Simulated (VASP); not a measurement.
# BaTiO3 (P4mm) in VASP: single point with PBE

Aim: the single point of BaTiO3 with PBE.

Program: VASP 6.6.1. These are calculated values, not measurements. Logs are shortened: lines on timing, memory, paths and dates and some standing lists are left out, and cuts for length are marked.

## 1. The cell of the first run

Symmetry: P4mm, No. 99, tetragonal system. The conventional cell has a = 4.000 Å, b = 4.000 Å, c = 4.018 Å, α = 90.00°, β = 90.00°, γ = 90.00°. Within 3.7 Å of Ba (site symmetry 4mm) lie 12 O at 2.79 to 2.88 Å and 8 Ti at 3.44 to 3.50 Å. Within 2.5 Å of Ti (site symmetry 4mm) lie 6 O at 1.85 to 2.17 Å. Within 2.5 Å of O (site symmetry 4mm) lie 2 Ti at 1.85 to 2.17 Å. Within 2.9 Å of O (site symmetry 2mm) lie 2 Ti at 2.00 Å and 4 Ba at 2.79 to 2.88 Å and 8 O at 2.81 to 2.86 Å.

## 2. Single point, PBE

Input file INCAR:

```
PREC = Accurate
ENCUT = 600
EDIFF = 1E-6
ISMEAR = 0
SIGMA = 0.02
LREAL = False
LASPH = True
NELM = 120
ALGO = Normal
ISIF = 2
LWAVE = False
LCHARG = True
GGA = PE
LELF = True
LVHAR = True
NBANDS = 28
GGA_COMPAT = False
```

Input file KPOINTS:

```
regular mesh
0
Gamma
  8 8 8
```

Input file POSCAR:

```
BaTiO3
1.0
    3.9998000000      0.0000000000      0.0000000000
    0.0000000000      3.9998000000      0.0000000000
    0.0000000000      0.0000000000      4.0180000000
Ba Ti O
1 1 3
Direct
    0.0000000000      0.0000000000      0.0000408376
    0.5000000000      0.5000000000      0.4856443336
    0.5000000000      0.5000000000      0.0252743109
    0.5000000000      0.0000000000      0.5160202590
    0.0000000000      0.5000000000      0.5160202590
```

Potentials or basis: VASP PAW PBE potentials, release 64 (Ba_sv, Ti_sv, O).

On the command line:

```
$ cat potpaw_PBE.64/Ba_sv/POTCAR potpaw_PBE.64/Ti_sv/POTCAR potpaw_PBE.64/O/POTCAR > POTCAR
$ mpirun -np 1 vasp_std > vasp.out
```

OUTCAR:

```text
PREC = Accurate
   ENCUT = 600
   EDIFF = 1E-6
   ISMEAR = 0
   LREAL = False
   LASPH = True
   NELM = 120
   ISIF = 2
   GGA = PE

 ion  position               nearest neighbor table
   1  0.000  0.000  0.000-   4 2.79   5 2.79   5 2.79   4 2.79   3 2.83   3 2.83   3 2.83   3 2.83
                             4 2.88   5 2.88   5 2.88   4 2.88   2 3.44   2 3.44   2 3.44   2 3.44
   2  0.500  0.500  0.486-   3 1.85   4 2.00   5 2.00   4 2.00   5 2.00   3 2.17   1 3.44   1 3.44
                             1 3.44   1 3.44   1 3.50   1 3.50   1 3.50   1 3.50
   3  0.500  0.500  0.025-   2 1.85   2 2.17   1 2.83   1 2.83   1 2.83   1 2.83
   4  0.500  0.000  0.516-   2 2.00   2 2.00   1 2.79   1 2.79   1 2.88   1 2.88
   5  0.000  0.500  0.516-   2 2.00   2 2.00   1 2.79   1 2.79   1 2.88   1 2.88

  LATTYP: Found a simple tetragonal cell.
 ALAT       =     3.9998000000
 C/A-ratio  =     1.0045502275

  Lattice vectors:

 A1 = (   3.9998000000,   0.0000000000,   0.0000000000)
 A2 = (   0.0000000000,   3.9998000000,   0.0000000000)
 A3 = (   0.0000000000,   0.0000000000,   4.0180000000)

Analysis of symmetry for initial positions (statically):
=====================================================================
 Subroutine PRICEL returns:
 Original cell was already a primitive cell.

 Routine SETGRP: Setting up the symmetry group for a
 simple tetragonal supercell.

 Subroutine GETGRP returns: Found  8 space group operations
 (whereof  8 operations were pure point group operations)
 out of a pool of 16 trial point group operations.

The static configuration has the point symmetry C_4v.

Analysis of symmetry for dynamics (positions and initial velocities):
=====================================================================
 Subroutine PRICEL returns:
 Original cell was already a primitive cell.

 Routine SETGRP: Setting up the symmetry group for a
 simple tetragonal supercell.

 Subroutine GETGRP returns: Found  8 space group operations
 (whereof  8 operations were pure point group operations)
 out of a pool of 16 trial point group operations.

The dynamic configuration has the point symmetry C_4v.

 Subroutine INISYM returns: Found  8 space group operations
 (whereof  8 operations are pure point group operations),
 and found     1 'primitive' translations

----------------------------------------------------------------------------------------

                                     Primitive cell

  volume of cell :      64.2816

  direct lattice vectors                    reciprocal lattice vectors
     3.999800000  0.000000000  0.000000000     0.250012501  0.000000000  0.000000000
     0.000000000  3.999800000  0.000000000     0.000000000  0.250012501  0.000000000
     0.000000000  0.000000000  4.018000000     0.000000000  0.000000000  0.248880040

  length of vectors
     3.999800000  3.999800000  4.018000000     0.250012501  0.250012501  0.248880040

  position of ions in fractional coordinates (direct lattice)
     0.000000000  0.000000000  0.000040838
     0.500000000  0.500000000  0.485644334
     0.500000000  0.500000000  0.025274311
     0.500000000  0.000000000  0.516020259
     0.000000000  0.500000000  0.516020259

  ion indices of the primitive-cell ions
   primitive index   ion index
                 1           1
                 2           2
                 3           3
                 4           4
                 5           5

----------------------------------------------------------------------------------------

 KPOINTS: regular mesh

Automatic generation of k-mesh.
 Grid dimensions read from file:
 generate k-points for:    8    8    8

 Generating k-lattice:

  Cartesian coordinates                     Fractional coordinates (reciprocal lattice)
     0.031251563  0.000000000  0.000000000     0.125000000  0.000000000  0.000000000
     0.000000000  0.031251563  0.000000000     0.000000000  0.125000000  0.000000000
     0.000000000  0.000000000  0.031110005     0.000000000  0.000000000  0.125000000

  Length of vectors
     0.031251563  0.031251563  0.031110005

  Shift w.r.t. Gamma in fractional coordinates (k-lattice)
     0.000000000  0.000000000  0.000000000

 Subroutine IBZKPT returns following result:
 ===========================================

 Found     75 irreducible k-points:

 Following reciprocal coordinates:
            Coordinates               Weight
  0.000000  0.000000  0.000000      1.000000
  0.125000  0.000000  0.000000      4.000000
  0.250000  0.000000  0.000000      4.000000
  0.375000  0.000000  0.000000      4.000000
  0.500000  0.000000  0.000000      2.000000
  0.125000  0.125000  0.000000      4.000000
[... 16 lines left out ...]
  0.375000  0.125000  0.125000     16.000000
  0.500000  0.125000  0.125000      8.000000
 [... further k-points ...]
   k-points           NKPTS =     75   k-points in BZ     NKDIM =     75   number of bands    NBANDS=     28
   number of dos      NEDOS =    301   number of ions     NIONS =      5
   total plane-waves  NPLWV =  32768
   dimension x,y,z NGX =    32 NGY =   32 NGZ =   32
   dimension x,y,z NGXF=    64 NGYF=   64 NGZF=   64
   ions per type =               1   1   3
   NGX,Y,Z   is equivalent  to a cutoff of  13.30, 13.30, 13.24 a.u.
   NGXF,Y,Z  is equivalent  to a cutoff of  26.60, 26.60, 26.48 a.u.
 SYSTEM =  unknown system
   PREC   = accura    normal or accurate (medium, high low for compatibility)
   ISTART =      0    job   : 0-new  1-cont  2-samecut
   ICHARG =      2    charge: 1-file 2-atom 10-const
   ISPIN  =      1    spin polarized calculation?
   LNONCOLLINEAR =      F non collinear calculations
   LSORBIT =      F    spin-orbit coupling
   LASPH  =      T    aspherical Exc in radial PAW
   ENCUT  =  600.0 eV  44.10 Ry    6.64 a.u.   7.99  7.99  8.02*2*pi/ulx,y,z
   NELM   =    120;   NELMIN=  2; NELMDL= -5     # of ELM steps
   EDIFF  = 0.1E-05   stopping-criterion for ELM
   LREAL  =      F    real-space projection
   EDIFFG = 0.1E-04   stopping-criterion for IOM
   NSW    =      0    number of steps for IOM
   IBRION =     -1    ionic relax: 0-MD 1-quasi-New 2-CG
   NFREE  =      0    steps in history (QN), initial steepest desc. (CG)
   ISIF   =      2    stress and relaxation
   ISYM   =      2    0-nonsym 1-usesym 2-fastsym
   POTIM  = 0.5000    time-step for ionic-motion
   TEBEG  =    0.0;   TEEND  =   0.0 temperature during run
   PSTRESS=    0.0 pullay stress
   NELECT =      40.0000    total number of electrons
   NUPDOWN=      -1.0000    fix difference up-down
   EMIN   =  10.00;   EMAX   =-10.00  energy-range for DOS
   EFERMI =   0.00;   METHOD = LEGACY
   ISMEAR =     0;   SIGMA  =   0.02  broadening in eV -4-tet -1-fermi 0-gaus
   EFERMI_NEDOS =   21; number of points for ismear=-14 and -15
   IALGO  =     38    algorithm
   IMIX   =      4    mixing-type and parameters
     AMIX     =   0.40;   BMIX     =  1.00
     AMIX_MAG =   1.60;   BMIX_MAG =  1.00
  volume/ion in A,a.u.               =      12.86        86.76
  Fermi-wavevector in a.u.,A,eV,Ry     =   1.397653  2.641181 26.578078  1.953434
  Thomas-Fermi vector in A             =   2.520888
   LORBIT       =      0    0 simple, 1 ext, 2 COOP (PROOUT), +10 PAW based schemes
   GGA     = PE    functional components
   LHFCALC =     F    Hartree Fock is set to
   AEXX    =    0.0000 exact exchange contribution
   IVDW    =     0    specifies the selected vdW correction
   LEPSILON=     F    determine dielectric tensor
   LRPA    =     F    only Hartree local field effects (RPA)
 non-spin polarized calculation
 Gauss-broadening in eV      SIGMA  =   0.02
  energy-cutoff  :      600.00
  volume of cell :       64.28
 maximum number of plane-waves:      2176
 NGX is ok and might be reduce to    32

 number of electron      39.9999995 magnetization

 Free energy of the ion-electron system (eV)
  ---------------------------------------------------
  ext. energy  EPLUGINS =         0.00000000
  ---------------------------------------------------
  free energy    TOTEN  =       -39.99356774 eV

  energy without entropy =      -39.99356774  energy(sigma->0) =      -39.99356774

 E-fermi :   4.1322     XC(G=0): -11.2376

 val. band max:        3.8736865697   @ k =   0.5000   0.5000   0.5000
 cond. band min:       5.6650487872   @ k =   0.0000   0.0000   0.0000
 fundamental gap:      1.7913622174
 Fermi energy:         4.1322387439

 k-point     1 :       0.0000    0.0000    0.0000
  band No.  band energies     occupation
      1     -52.6918      2.00000
      2     -28.9655      2.00000
      3     -28.9027      2.00000
      4     -28.9027      2.00000
      5     -21.0249      2.00000
      6     -13.0800      2.00000
[... 20 lines left out ...]
     27       8.8910      0.00000
     28      11.1380      0.00000

 k-point     2 :       0.1250    0.0000    0.0000
  band No.  band energies     occupation
      1     -52.6916      2.00000
      2     -28.9652      2.00000
      3     -28.9105      2.00000
      4     -28.9024      2.00000
      5     -21.0078      2.00000
      6     -13.0944      2.00000
[... 20 lines left out ...]
     27       9.1871      0.00000
     28      11.5100      0.00000

 k-point     3 :       0.2500    0.0000    0.0000
  band No.  band energies     occupation
      1     -52.6913      2.00000
      2     -28.9644      2.00000
      3     -28.9292      2.00000
      4     -28.9017      2.00000
      5     -20.9660      2.00000
      6     -13.1684      2.00000
[... 20 lines left out ...]
     27       9.9640      0.00000
     28      12.1756      0.00000

 k-point     4 :       0.3750    0.0000    0.0000
  band No.  band energies     occupation
      1     -52.6909      2.00000
      2     -28.9637      2.00000
      3     -28.9478      2.00000
      4     -28.9010      2.00000
      5     -20.9234      2.00000
      6     -13.2761      2.00000
[... 578 lines left out ...]
     27      10.4319      0.00000
     28      12.1135      0.00000

 k-point    23 :       0.3750    0.1250    0.1250
  band No.  band energies     occupation
      1     -52.6906      2.00000
      2     -28.9707      2.00000
      3     -28.9469      2.00000
      4     -28.9083      2.00000
      5     -20.9003      2.00000
      6     -13.1485      2.00000
[... 20 lines left out ...]
     27      11.3372      0.00000
     28      12.4660      0.00000

 k-point    24 :       0.5000    0.1250    0.1250
  band No.  band energies     occupation
      1     -52.6905      2.00000
      2     -28.9704      2.00000
      3     -28.9545      2.00000
      4     -28.9080      2.00000
      5     -20.8841      2.00000
      6     -13.1837      2.00000
[... 20 lines left out ...]
     27      11.7236      0.00000
     28      12.6032      0.00000

 [... further k-points ...]

------------------------ aborting loop because EDIFF is reached ----------------------------------------

  FORCE on cell =-STRESS in cart. coord.  units (eV):
  Direction    XX          YY          ZZ          XY          YZ          ZX
  --------------------------------------------------------------------------------------
  -------------------------------------------------------------------------------------
  Total        1.5837067      1.5837067      2.5926637      0.0000000      0.0000000      0.0000000
  in kB       39.4728843     39.4728843     64.6204955      0.0000000      0.0000000      0.0000000
  external PRESSURE =      47.8554214 kB  Pullay stress =       0.0000000 kB

 VOLUME and BASIS-vectors are now :
 -----------------------------------------------------------------------------
  energy-cutoff  :      600.00
  volume of cell :       64.28
      direct lattice vectors                 reciprocal lattice vectors
     3.999800000  0.000000000  0.000000000     0.250012501  0.000000000  0.000000000
     0.000000000  3.999800000  0.000000000     0.000000000  0.250012501  0.000000000
     0.000000000  0.000000000  4.018000000     0.000000000  0.000000000  0.248880040

 POSITION                                       TOTAL-FORCE (eV/Angst)
 -----------------------------------------------------------------------------------
      0.00000      0.00000      0.00016         0.000000      0.000000      0.027426
      1.99990      1.99990      1.95132         0.000000      0.000000      0.052312
      1.99990      1.99990      0.10155         0.000000     -0.000000     -0.052445
      1.99990      0.00000      2.07337         0.000000      0.000000     -0.013646
      0.00000      1.99990      2.07337         0.000000      0.000000     -0.013646
 -----------------------------------------------------------------------------------
    total drift:                                0.000000     -0.000000      0.000246

  FREE ENERGIE OF THE ION-ELECTRON SYSTEM (eV)
  ---------------------------------------------------
  free  energy   TOTEN  =       -39.9935677351 eV

  energy  without entropy=      -39.9935677351  energy(sigma->0) =      -39.99356774
```

It took 1.8 min on 1 thread of Intel Xeon 8481C, shared host; peak memory 0.29 GiB.

What came out:

* Free energy: -39.9936 eV
* Pressure: 4.8 GPa
* Largest force: 0.052 eV/Å
* Band gap on the k mesh: 1.79 eV (least direct gap 2.14 eV)

Forces on the atoms (eV/Å):
```
Ba   0.000  0.000  0.027
Ti   0.000  0.000  0.052
O    0.000  0.000 -0.052
O    0.000  0.000 -0.014
O    0.000  0.000 -0.014
```

Stress tensor (GPa, compression positive):
```
3.95 0.00 0.00
0.00 3.95 0.00
0.00 0.00 6.46
```

Caveat: the cell stands under pressure; spin-orbit coupling is left out, which moves the levels of the heavy elements. PBE gaps usually lie below the measured ones, often by a third to a half.
